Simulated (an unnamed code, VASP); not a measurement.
**MgO: VASP beside the unnamed code**

```
Mg O
1.0
     0.00000    2.10217    2.10217
     2.15809    0.00000    2.10217
     2.15809    2.10217    0.00000
Mg O
1 1
Direct
  0.00000 0.00000 0.00000
  0.50000 0.50000 0.50000
```

Change from the starting cell: uniaxial_x strain +2.7%.

Alike in both runs: task single point; functional HSE06; k mesh 8 × 8 × 8; no spin polarisation.

```csv
,VASP,unnamed code
version,VASP 6.6.1,unnamed code
potentials or method,"VASP PAW PBE potentials, release 64 (Mg, O)","plane waves, PAW"
plane-wave cutoff (eV),520,420
occupations,"gaussian, width 0.01 eV",fixed
valence electrons in the cell,8,16
```

|  | VASP | unnamed code | unnamed code less VASP |
| --- | --- | --- | --- |
| gap on the k mesh at the Fermi level (eV) | 6.17 | 6.21 | +0.046 |
| pressure (GPa) | -4.6 | -4.2 | +0.34 |
| traceless stress, the component that is largest in VASP (GPa) | -2.97 | -2.92 | +0.049 |

VASP's potentials hold 8 valence electrons a cell and the unnamed code's 16, so a difference there can come from the potentials and not from the codes. The unnamed code's warnings: stress exchange threshold loose, stress scf threshold loose.
